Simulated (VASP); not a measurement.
# CdHgS2 (P-4m2) in VASP: further runs, part 2 of 2

VASP 6.6.1. The steps go on from the part before.

### 4 Relaxation of shape and atoms at fixed volume, PBE (23.27 Å³/atom)

The input, INCAR:

```
SYSTEM = CdHgS2
PREC = Accurate
ENCUT = 500
EDIFF = 1E-7
ISMEAR = 0
SIGMA = 0.01
LREAL = .FALSE.
LASPH = .TRUE.
NELM = 120
ALGO = Normal
ISIF = 4
LWAVE = .FALSE.
LCHARG = .FALSE.
GGA = PE
IBRION = 2
NSW = 50
EDIFFG = -0.01
GGA_COMPAT = .FALSE.
NELMIN = 4
```

The input, KPOINTS:

```
regular mesh
0
G
  8 8 6
  0 0 0
```

The input, POSCAR:

```
CdHgS2
1.0
    4.0437236938      0.0000000000      0.0000000000
    0.0000000000      4.0437236938      0.0000000000
    0.0000000000      0.0000000000      5.6912711058
Cd Hg S
1 1 2
Direct
    0.0000000000      0.0000000000      0.0000000000
    0.5000000000      0.5000000000      0.5000000000
    0.5000000000      0.0000000000      0.2462938525
    0.0000000000      0.5000000000      0.7537061475
```

Potentials or basis: VASP PAW PBE potentials, release 64 (Cd, Hg, S).

Command:

```
> cat potpaw_PBE.64/Cd/POTCAR potpaw_PBE.64/Hg/POTCAR potpaw_PBE.64/S/POTCAR > POTCAR
> mpirun -np 1 vasp_std > vasp.out
```

OUTCAR:

```text
SYSTEM = CdHgS2
   PREC = Accurate
   ENCUT = 500
   EDIFF = 1E-7
   ISMEAR = 0
   LREAL = .FALSE.
   LASPH = .TRUE.
   NELM = 120
   ISIF = 4
   GGA = PE
   IBRION = 2
   NSW = 50
   EDIFFG = -0.01
   NELMIN = 4

 ion  position               nearest neighbor table
   1  0.000  0.000  0.000-   3 2.46   4 2.46   4 2.46   3 2.46
   2  0.500  0.500  0.500-   3 2.48   4 2.48   3 2.48   4 2.48
   3  0.500  0.000  0.246-   1 2.46   1 2.46   2 2.48   2 2.48
   4  0.000  0.500  0.754-   1 2.46   1 2.46   2 2.48   2 2.48

  LATTYP: Found a simple tetragonal cell.
 ALAT       =     4.0437236938
 C/A-ratio  =     1.4074332315

  Lattice vectors:

 A1 = (   4.0437236938,   0.0000000000,   0.0000000000)
 A2 = (   0.0000000000,   4.0437236938,   0.0000000000)
 A3 = (   0.0000000000,   0.0000000000,   5.6912711058)

Analysis of symmetry for initial positions (statically):
=====================================================================
 Subroutine PRICEL returns:
 Original cell was already a primitive cell.

 Routine SETGRP: Setting up the symmetry group for a
 simple tetragonal supercell.

 Subroutine GETGRP returns: Found  8 space group operations
 (whereof  8 operations were pure point group operations)
 out of a pool of 16 trial point group operations.

The static configuration has the point symmetry D_2d.

Analysis of symmetry for dynamics (positions and initial velocities):
=====================================================================
 Subroutine PRICEL returns:
 Original cell was already a primitive cell.

 Routine SETGRP: Setting up the symmetry group for a
 simple tetragonal supercell.

 Subroutine GETGRP returns: Found  8 space group operations
 (whereof  8 operations were pure point group operations)
[... 122 lines left out ...]
   EFERMI_NEDOS =   21; number of points for ismear=-14 and -15
   IALGO  =     38    algorithm
   IMIX   =      4    mixing-type and parameters
     AMIX     =   0.40;   BMIX     =  1.00
     AMIX_MAG =   1.60;   BMIX_MAG =  1.00
  volume/ion in A,a.u.               =      23.27       157.00
  Fermi-wavevector in a.u.,A,eV,Ry     =   1.192848  2.254155 19.359528  1.422885
  Thomas-Fermi vector in A             =   2.328876
   LORBIT       =      0    0 simple, 1 ext, 2 COOP (PROOUT), +10 PAW based schemes
   GGA     = PE    functional components
   LHFCALC =     F    Hartree Fock is set to
   AEXX    =    0.0000 exact exchange contribution
   IVDW    =     0    specifies the selected vdW correction
   LEPSILON=     F    determine dielectric tensor
   LRPA    =     F    only Hartree local field effects (RPA)
 conjugate gradient relaxation of ions
 non-spin polarized calculation
 Gauss-broadening in eV      SIGMA  =   0.01
  energy-cutoff  :      500.00
  volume of cell :       93.06
 maximum number of plane-waves:      2397
 NGX is ok and might be reduce to    30
   NGX = 15   NGY = 15   NGZ = 21

 number of electron      35.9999992 magnetization

 Free energy of the ion-electron system (eV)
  ---------------------------------------------------
  ext. energy  EPLUGINS =         0.00000000
  ---------------------------------------------------
  free energy    TOTEN  =       -10.34189696 eV

  energy without entropy =      -10.34189696  energy(sigma->0) =      -10.34189696

 E-fermi :   2.5154     XC(G=0):  -9.5558

 val. band max:        2.4260550490   @ k =   0.0000   0.0000   0.0000
 cond. band min:       2.8610088249   @ k =   0.0000   0.0000   0.0000
 fundamental gap:      0.4349537758
 Fermi energy:         2.5153910924

 k-point     1 :       0.0000    0.0000    0.0000
  band No.  band energies     occupation
      1     -10.9266      2.00000
      2     -10.1791      2.00000
      3      -5.7651      2.00000
      4      -5.7651      2.00000
      5      -5.6204      2.00000
      6      -5.5657      2.00000
[... 589 lines left out ...]
     21       8.0146      0.00000
     22       8.1059      0.00000

 [... further k-points ...]

------------------------ aborting loop because EDIFF is reached ----------------------------------------

  FORCE on cell =-STRESS in cart. coord.  units (eV):
  Direction    XX          YY          ZZ          XY          YZ          ZX
  --------------------------------------------------------------------------------------
  -------------------------------------------------------------------------------------
  Total        5.5066872      5.5066872      5.4709982      0.0000000      0.0000000      0.0000000
  in kB       94.8044606     94.8044606     94.1900293      0.0000000      0.0000000      0.0000000
  external PRESSURE =      94.5996502 kB  Pullay stress =       0.0000000 kB

 VOLUME and BASIS-vectors are now :
 -----------------------------------------------------------------------------
  energy-cutoff  :      500.00
  volume of cell :       93.06
      direct lattice vectors                 reciprocal lattice vectors
     4.043723694  0.000000000  0.000000000     0.247296817  0.000000000  0.000000000
     0.000000000  4.043723694  0.000000000     0.000000000  0.247296817  0.000000000
     0.000000000  0.000000000  5.691271106     0.000000000  0.000000000  0.175707673

 POSITION                                       TOTAL-FORCE (eV/Angst)
 -----------------------------------------------------------------------------------
      0.00000      0.00000      0.00000        -0.000000     -0.000000      0.000000
      2.02186      2.02186      2.84564         0.000000      0.000000      0.000000
      2.02186      0.00000      1.40173         0.000000     -0.000000     -0.003440
      0.00000      2.02186      4.28955        -0.000000     -0.000000      0.003440
 -----------------------------------------------------------------------------------
    total drift:                               -0.000000     -0.000000      0.000000

  FREE ENERGIE OF THE ION-ELECTRON SYSTEM (eV)
  ---------------------------------------------------
  free  energy   TOTEN  =       -10.3418969642 eV

  energy  without entropy=      -10.3418969642  energy(sigma->0) =      -10.34189696

 reached required accuracy - stopping structural energy minimisation
```

OSZICAR:

```text
N       E                     dE             d eps       ncg     rms          rms(c)
DAV:   1     0.259226087799E+03    0.25923E+03   -0.17628E+04  2656   0.147E+03
DAV:   2     0.248697766463E+01   -0.25674E+03   -0.25020E+03  2952   0.358E+02
DAV:   3    -0.112024403223E+02   -0.13689E+02   -0.13641E+02  3222   0.840E+01
DAV:   4    -0.113515389716E+02   -0.14910E+00   -0.14903E+00  2952   0.900E+00
DAV:   5    -0.113542580316E+02   -0.27191E-02   -0.27186E-02  3224   0.117E+00    0.156E+01
DAV:   6    -0.103530756165E+02    0.10012E+01   -0.23441E+00  3670   0.192E+01    0.117E+01
DAV:   7    -0.103604724301E+02   -0.73968E-02   -0.11590E+00  2856   0.680E+00    0.429E+00
DAV:   8    -0.103430601727E+02    0.17412E-01   -0.19732E-01  3300   0.509E+00    0.791E-01
DAV:   9    -0.103416500024E+02    0.14102E-02   -0.20741E-02  2994   0.202E+00    0.231E-01
DAV:  10    -0.103418319312E+02   -0.18193E-03   -0.10945E-03  2886   0.230E-01    0.107E-01
DAV:  11    -0.103418402428E+02   -0.83116E-05   -0.17307E-04  3506   0.138E-01    0.626E-02
DAV:  12    -0.103418909938E+02   -0.50751E-04   -0.62697E-05  2754   0.571E-02    0.141E-02
DAV:  13    -0.103418961650E+02   -0.51712E-05   -0.12769E-05  3048   0.334E-02    0.458E-03
DAV:  14    -0.103418968818E+02   -0.71679E-06   -0.25641E-06  2880   0.161E-02    0.357E-03
DAV:  15    -0.103418969642E+02   -0.82427E-07   -0.98326E-08  2128   0.262E-03
   1 F= -.10341897E+02 E0= -.10341897E+02  d E =-.103419E+02
```

CONTCAR:

```text
CdHgS2
   1.00000000000000
     4.0437236937999996    0.0000000000000000    0.0000000000000000
     0.0000000000000000    4.0437236937999996    0.0000000000000000
     0.0000000000000000    0.0000000000000000    5.6912711058000003
  Cd              Hg              S
     1     1     2
Direct
     0.0000000000000000    0.0000000000000000    0.0000000000000000
     0.5000000000000000    0.5000000000000000    0.5000000000000000
     0.5000000000000000    0.0000000000000000    0.2462938525000027
     0.0000000000000000    0.5000000000000000    0.7537061474999973

  0.00000000E+00  0.00000000E+00  0.00000000E+00
  0.00000000E+00  0.00000000E+00  0.00000000E+00
  0.00000000E+00  0.00000000E+00  0.00000000E+00
  0.00000000E+00  0.00000000E+00  0.00000000E+00
```

It took 2.8 min on 1 thread of Oxide Virtual Turin-like, shared host; peak memory 0.24 GiB.

What came out:

```
Free energy                  : -10.3419 eV
Pressure after relaxing      : 9.5 GPa
Largest force after relaxing : 0.003 eV/Å
Band gap on the k mesh       : 0.43 eV
```

Forces in eV/Å, atoms in the order of the input:
```
Cd   0.000  0.000  0.000
Hg   0.000  0.000  0.000
S    0.000  0.000 -0.003
S    0.000  0.000  0.003
```

Final structure:
```
Cd Hg S
1.0
     4.04372    0.00000    0.00000
     0.00000    4.04372    0.00000
     0.00000    0.00000    5.69127
Cd Hg S
1 1 2
Direct
  0.00000 0.00000 0.00000
  0.50000 0.50000 0.50000
  0.50000 0.00000 0.24629
  0.00000 0.50000 0.75371
```

Caveat: the relaxation stopped at its first step, so nothing moved; spin-orbit coupling is left out, which moves the levels of the heavy elements.

### 5 Relaxation of shape and atoms at fixed volume, PBE (24.06 Å³/atom)

The input, INCAR:

```
SYSTEM = CdHgS2
PREC = Accurate ; ENCUT = 500
EDIFF = 1E-7 ; ISMEAR = 0
SIGMA = 0.01 ; LREAL = .False.
LASPH = .True. ; NELM = 120
ALGO = Normal ; ISIF = 4
LWAVE = .False. ; LCHARG = .False.
GGA = PE ; IBRION = 2
NSW = 50 ; EDIFFG = -0.01
GGA_COMPAT = .False. ; NELMIN = 4
```

The input, KPOINTS:

```
Automatic mesh
0
Gamma
  8 8 6
  0 0 0
```

The input, POSCAR:

```
CdHgS2
1.0
    4.0891625947      0.0000000000      0.0000000000
    0.0000000000      4.0891625947      0.0000000000
    0.0000000000      0.0000000000      5.7552233250
Cd Hg S
1 1 2
Direct
    0.0000000000      0.0000000000      0.0000000000
    0.5000000000      0.5000000000      0.5000000000
    0.5000000000      0.0000000000      0.2462938525
    0.0000000000      0.5000000000      0.7537061475
```

Potentials or basis: VASP PAW PBE potentials, release 64 (Cd, Hg, S).

Command:

```
> cat potpaw_PBE.64/Cd/POTCAR potpaw_PBE.64/Hg/POTCAR potpaw_PBE.64/S/POTCAR > POTCAR
> mpirun -np 1 vasp_std > vasp.out
```

OUTCAR:

```text
SYSTEM = CdHgS2
   PREC = Accurate
   ENCUT = 500
   EDIFF = 1E-7
   ISMEAR = 0
   LREAL = .False.
   LASPH = .True.
   NELM = 120
   ISIF = 4
   GGA = PE
   IBRION = 2
   NSW = 50
   EDIFFG = -0.01
   NELMIN = 4

 ion  position               nearest neighbor table
   1  0.000  0.000  0.000-   3 2.49   4 2.49   4 2.49   3 2.49
   2  0.500  0.500  0.500-   3 2.51   4 2.51   3 2.51   4 2.51
   3  0.500  0.000  0.246-   1 2.49   1 2.49   2 2.51   2 2.51
[... 804 lines left out ...]
  Direction    XX          YY          ZZ          XY          YZ          ZX
  --------------------------------------------------------------------------------------
  -------------------------------------------------------------------------------------
  Total        3.9327028      3.9327028      3.9107484      0.0000000      0.0000000      0.0000000
  in kB       65.4742862     65.4742862     65.1087743      0.0000000      0.0000000      0.0000000
  external PRESSURE =      65.3524489 kB  Pullay stress =       0.0000000 kB

 VOLUME and BASIS-vectors are now :
 -----------------------------------------------------------------------------
  energy-cutoff  :      500.00
  volume of cell :       96.23
      direct lattice vectors                 reciprocal lattice vectors
     4.089162595  0.000000000  0.000000000     0.244548848  0.000000000  0.000000000
     0.000000000  4.089162595  0.000000000     0.000000000  0.244548848  0.000000000
     0.000000000  0.000000000  5.755223325     0.000000000  0.000000000  0.173755203

 POSITION                                       TOTAL-FORCE (eV/Angst)
 -----------------------------------------------------------------------------------
      0.00000      0.00000      0.00000         0.000000     -0.000000      0.000000
      2.04458      2.04458      2.87761         0.000000      0.000000      0.000000
      2.04458      0.00000      1.41748         0.000000     -0.000000      0.001297
      0.00000      2.04458      4.33775         0.000000     -0.000000     -0.001297
 -----------------------------------------------------------------------------------
    total drift:                                0.000000     -0.000000      0.000000

  FREE ENERGIE OF THE ION-ELECTRON SYSTEM (eV)
  ---------------------------------------------------
  free  energy   TOTEN  =       -10.5004457310 eV

  energy  without entropy=      -10.5004457310  energy(sigma->0) =      -10.50044573

 reached required accuracy - stopping structural energy minimisation
```

OSZICAR:

```text
N       E                     dE             d eps       ncg     rms          rms(c)
DAV:   1     0.257902019546E+03    0.25790E+03   -0.17541E+04  2640   0.146E+03
DAV:   2     0.276881896703E+01   -0.25513E+03   -0.24896E+03  2934   0.358E+02
DAV:   3    -0.113386583692E+02   -0.14107E+02   -0.14048E+02  3132   0.839E+01
DAV:   4    -0.115028518001E+02   -0.16419E+00   -0.16409E+00  3006   0.931E+00
DAV:   5    -0.115055969778E+02   -0.27452E-02   -0.27451E-02  3168   0.117E+00    0.144E+01
DAV:   6    -0.105081819001E+02    0.99742E+00   -0.23403E+00  3668   0.189E+01    0.109E+01
DAV:   7    -0.105155664724E+02   -0.73846E-02   -0.10754E+00  2880   0.647E+00    0.435E+00
DAV:   8    -0.105021355465E+02    0.13431E-01   -0.18036E-01  3310   0.480E+00    0.733E-01
DAV:   9    -0.105001895293E+02    0.19460E-02   -0.21493E-02  3150   0.204E+00    0.219E-01
DAV:  10    -0.105003785707E+02   -0.18904E-03   -0.12027E-03  2904   0.240E-01    0.108E-01
DAV:  11    -0.105003748071E+02    0.37636E-05   -0.74787E-05  3214   0.779E-02    0.864E-02
DAV:  12    -0.105004394956E+02   -0.64688E-04   -0.58651E-05  2754   0.619E-02    0.340E-02
DAV:  13    -0.105004446989E+02   -0.52033E-05   -0.73357E-05  3156   0.817E-02    0.113E-02
DAV:  14    -0.105004458863E+02   -0.11874E-05   -0.91709E-06  3114   0.256E-02    0.909E-03
DAV:  15    -0.105004456668E+02    0.21953E-06   -0.10529E-06  2952   0.973E-03    0.887E-03
DAV:  16    -0.105004457310E+02   -0.64246E-07   -0.11007E-07  1938   0.287E-03
   1 F= -.10500446E+02 E0= -.10500446E+02  d E =-.105004E+02
```

Wall time 2.6 min (1 thread of Oxide Virtual Turin-like, shared host); peak memory 0.24 GiB.

What came out:

```
Free energy             : -10.5004 eV
Pressure after relaxing : 6.5 GPa
Band gap on the k mesh  : 0.38 eV
```

Final structure:
```
Cd Hg S
1.0
     4.08916    0.00000    0.00000
     0.00000    4.08916    0.00000
     0.00000    0.00000    5.75522
Cd Hg S
1 1 2
Cartesian
  0.0000 0.0000 0.0000
  2.0446 2.0446 2.8776
  2.0446 0.0000 1.4175
  0.0000 2.0446 4.3377
```

Levels at points of the mesh, in eV from the valence-band top:
```
           k point  band 15  band 16  band 17  band 18  band 19  band 20  band 21  band 22
(0.00, 0.00, 0.00)    -2.30    -0.03     0.00     0.00     0.38     3.43     3.83     6.24
(0.50, 0.00, 0.00)    -2.44    -2.25    -1.09    -0.82     3.19     4.08     5.88     6.03
(0.50, 0.50, 0.00)    -2.34    -2.26    -2.26    -2.17     3.21     3.42     3.42     4.45
(0.00, 0.00, 0.50)    -1.45    -1.45    -1.02    -1.02     2.84     3.36     4.17     4.55
(0.50, 0.00, 0.50)    -1.11    -1.00    -0.85    -0.78     1.84     2.82     6.74     6.77
(0.50, 0.50, 0.50)    -2.74    -2.74    -2.51    -2.29     4.22     5.32     5.37     5.37
```

Caveat: spin-orbit coupling is left out, which moves the levels of the heavy elements.

### 6 Summary

```csv
task,potentials or basis,cell,k mesh,cutoff (eV),smearing,gap on the mesh (eV),pressure (GPa),largest force (eV/Å)
single point,"VASP PAW PBE potentials, release 64 (Cd, Hg, S)","a = 4.219, b = 5.940, c = 8.439 Å, 8 atoms, atomic positions A",6 × 4 × 4,520,gaussian 0.2 eV,0.22,0.3,0.01
relaxation of cell and atoms,"VASP PAW PBE potentials, release 64 (Cd_sv_GW, Hg_sv_GW, S)","relaxed from a = 4.111, b = 4.111, c = 5.814 Å, 4 atoms, atomic positions B",4 × 4 × 4,630,gaussian 0.1 eV,0.22,-0.1,0.01
relaxation of shape and atoms at fixed volume,"VASP PAW PBE potentials, release 64 (Cd, Hg, S)","relaxed from a = 4.044, b = 4.044, c = 5.691 Å, 4 atoms, atomic positions C",8 × 8 × 6,500,gaussian 0.01 eV,0.43,9.5,-
relaxation of shape and atoms at fixed volume,"VASP PAW PBE potentials, release 64 (Cd, Hg, S)","relaxed from a = 4.089, b = 4.089, c = 5.755 Å, 4 atoms, atomic positions C",8 × 8 × 6,500,gaussian 0.01 eV,0.38,6.5,-
```

Alike in all rows: level PBE; no spin polarisation.

Caveats: spin-orbit coupling is left out, which moves the levels of the heavy elements; the relaxation stopped at its first step, so nothing moved (at least some runs).

Total energies depend on the potentials used, so only differences within one code and one set of settings carry meaning.
